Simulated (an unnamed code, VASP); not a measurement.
# Two plane-wave programs on Ti

```xyz
3
Lattice="4.6051 0.0000 0.0000 -2.3026 3.9881 0.0000 0.0000 0.0000 2.8012" Properties=species:S:1:pos:R:3 pbc="T T T"
Ti    2.3026    3.9881    0.0000
Ti    0.0000    2.6588    1.4006
Ti    2.3026    1.3294    1.4006
```

Alike in both runs: functional r2SCAN; k mesh 8 × 8 × 11; occupations fermi-dirac, width 0.05 eV; collinear spin.

The unnamed code relaxed the structure, and its values are those at the end. VASP's run is a single point on that final structure, the one shown.

```csv
,VASP,unnamed code
version,VASP 6.6.1,unnamed code
potentials or method,"VASP PAW PBE potentials, release 64 (Ti_sv)","plane waves (500 eV) with PAW, scalar-relativistic"
plane-wave cutoff (eV),520,500
valence electrons in the cell,36,36
```

```csv
,VASP,unnamed code,unnamed code less VASP
pressure (GPa),-0.5,0.0,+0.48
net moment per atom (μB),0.00,0.07,+0.072
size of the moment on the site where the two differ most (μB),0.02,0.47,+0.451
```

VASP's potentials were made for PBE, not for r2SCAN. Site moments also hang on the region over which each program counts them. The unnamed code's warnings: seeded moment not kept.
